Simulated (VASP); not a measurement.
# NaH (Fm-3m) in VASP: a series of runs, part 2 of 2

VASP 6.6.1.

## Step 6: Single point, PBE-based global hybrid with 50 % exact exchange

POSCAR

```
NaH
1.0
    0.0000000000      2.3975122917      2.3975122917
    2.3975122917      0.0000000000      2.3975122917
    2.3975122917      2.3975122917      0.0000000000
Na H
1 1
Direct
    0.0000000000      0.0000000000      0.0000000000
    0.5000000000      0.5000000000      0.5000000000
```

INCAR.step1

```
  PREC = Accurate
  ENCUT = 520
  EDIFF = 1E-5
  ISMEAR = 0
  SIGMA = 0.01
  LREAL = False
  LASPH = True
  NELM = 60
  ALGO = Normal
  ISIF = 2
  LWAVE = True
  LCHARG = False
  NBANDS = 11
  GGA = PE
```

INCAR.step2

```
  PREC = Accurate
  ENCUT = 520
  EDIFF = 1E-6
  ISMEAR = 0
  SIGMA = 0.01
  LREAL = False
  LASPH = True
  NELM = 60
  ALGO = Normal
  ISIF = 2
  LWAVE = False
  LCHARG = False
  GGA = PE
  LHFCALC = True
  AEXX = 0.5
  PRECFOCK = Normal
  NBANDS = 11
  ISTART = 1
```

KPOINTS

```
regular mesh
0
Gamma
  4 4 4
```

Potentials or basis: VASP PAW PBE potentials, release 64 (Na_pv, H).

Started as:

```bash
$ cat potpaw_PBE.64/Na_pv/POTCAR potpaw_PBE.64/H/POTCAR > POTCAR
$ cp INCAR.step1 INCAR
$ mpirun -np 1 vasp_std > vasp.out
$ cp INCAR.step2 INCAR
$ mpirun -np 1 vasp_std > vasp.out
```

OUTCAR:

```text
PREC = Accurate
   ENCUT = 520
   EDIFF = 1E-6
   ISMEAR = 0
   LREAL = False
   LASPH = True
   NELM = 60
   ISIF = 2
   GGA = PE
   LHFCALC = True
   AEXX = 0.5
   PRECFOCK = Normal
   ISTART = 1

 ion  position               nearest neighbor table
   1  0.000  0.000  0.000-
   2  0.500  0.500  0.500-

  LATTYP: Found a face centered cubic cell.
 ALAT       =     4.7950245834

  Lattice vectors:

 A1 = (   0.0000000000,   2.3975122917,   2.3975122917)
 A2 = (   2.3975122917,   0.0000000000,   2.3975122917)
 A3 = (   2.3975122917,   2.3975122917,   0.0000000000)

Analysis of symmetry for initial positions (statically):
=====================================================================
 Subroutine PRICEL returns:
 Original cell was already a primitive cell.

 Routine SETGRP: Setting up the symmetry group for a
 face centered cubic supercell.

 Subroutine GETGRP returns: Found 48 space group operations
 (whereof 48 operations were pure point group operations)
 out of a pool of 48 trial point group operations.

[... 161 lines left out ...]
 k-point     1 :       0.0000    0.0000    0.0000
  band No.  band energies     occupation
      1     -30.0331      2.00000
      2     -30.0331      2.00000
      3     -30.0331      2.00000
      4      -7.7921      2.00000
      5      11.9430      0.00000
      6      16.7706      0.00000
      7      16.7706      0.00000
      8      16.7706      0.00000
      9      18.0628      0.00000
     10      18.0628      0.00000
     11      18.0628      0.00000
[... 85 lines left out ...]
 k-point     8 :      -0.2500    0.5000    0.2500
  band No.  band energies     occupation
      1     -30.0858      2.00000
      2     -30.0858      2.00000
      3     -30.0657      2.00000
      4      -3.3799      2.00000
      5       6.4809      0.00000
      6       6.4809      0.00000
      7       9.3067      0.00000
      8      18.0840      0.00000
      9      19.0410      0.00000
     10      19.0410      0.00000
     11      21.1636      0.00000

------------------------ aborting loop because EDIFF is reached ----------------------------------------

  FORCE on cell =-STRESS in cart. coord.  units (eV):
  Direction    XX          YY          ZZ          XY          YZ          ZX
  --------------------------------------------------------------------------------------
  -------------------------------------------------------------------------------------
  Total       -0.0586064     -0.0586064     -0.0586064      0.0000000      0.0000000     -0.0000000
  in kB       -3.4067705     -3.4067705     -3.4067705      0.0000000      0.0000000     -0.0000000
  external PRESSURE =      -3.4067705 kB  Pullay stress =       0.0000000 kB

 VOLUME and BASIS-vectors are now :
 -----------------------------------------------------------------------------
  energy-cutoff  :      520.00
  volume of cell :       27.56
      direct lattice vectors                 reciprocal lattice vectors
     0.000000000  2.397512292  2.397512292    -0.208549504  0.208549504  0.208549504
     2.397512292  0.000000000  2.397512292     0.208549504 -0.208549504  0.208549504
     2.397512292  2.397512292  0.000000000     0.208549504  0.208549504 -0.208549504

 POSITION                                       TOTAL-FORCE (eV/Angst)
 -----------------------------------------------------------------------------------
      0.00000      0.00000      0.00000        -0.000000     -0.000000      0.000000
      2.39751      2.39751      2.39751         0.000000      0.000000     -0.000000
 -----------------------------------------------------------------------------------
    total drift:                                0.000000     -0.000000     -0.000000

  FREE ENERGIE OF THE ION-ELECTRON SYSTEM (eV)
  ---------------------------------------------------
  free  energy   TOTEN  =        -7.2083837920 eV

  energy  without entropy=       -7.2083837920  energy(sigma->0) =       -7.20838379
```

It took 28 s on 1 thread of Intel Xeon Platinum 8488C (Sapphire Rapids), shared host; peak memory 0.14 GiB.

What came out:

```
Free energy            : -7.2084 eV
Pressure               : -0.3 GPa
Band gap on the k mesh : 7.46 eV (least direct gap 8.50 eV)
```

Caveat: the k points lie up to 0.57 Å⁻¹ apart; the structure was generated, so it needn't be the stable form of NaH; the PAW data sets were made with another functional, which shifts forces and pressure a little. A k mesh can miss the band edges.

## Step 7: Overview

| level | k mesh | grid for exact exchange (PRECFOCK) | share of exact exchange | screening parameter | gap on the mesh (eV) | pressure (GPa) |
| --- | --- | --- | --- | --- | --- | --- |
| PBE | 6 × 6 × 6 | - | - | - | 3.85 | 0.5 |
| HSE06 | 4 × 4 × 4 | Normal | 0.25 | 0.2079 1/Å | 4.85 | 0.2 |
| PBE-based screened hybrid with 5 % exact exchange | 4 × 4 × 4 | Normal | 0.05 | 0.5 1/Å | 3.90 | 0.5 |
| PBE-based global hybrid with 5 % exact exchange | 4 × 4 × 4 | Normal | 0.05 | - | 4.16 | 0.4 |
| PBE-based global hybrid with 50 % exact exchange | 4 × 4 × 4 | Normal | 0.5 | - | 7.46 | -0.3 |

Alike in all rows: task single point; potentials or basis VASP PAW PBE potentials, release 64 (Na_pv, H); no spin polarisation; cell as given; cutoff (eV) 520; smearing gaussian 0.01 eV.

Caveats: some runs use coarse meshes; the structure was generated, so it needn't be the stable form of NaH; the PAW data sets were made with another functional, which shifts forces and pressure a little (at least some runs).

Absolute energies hang on the potentials; compare differences alone.
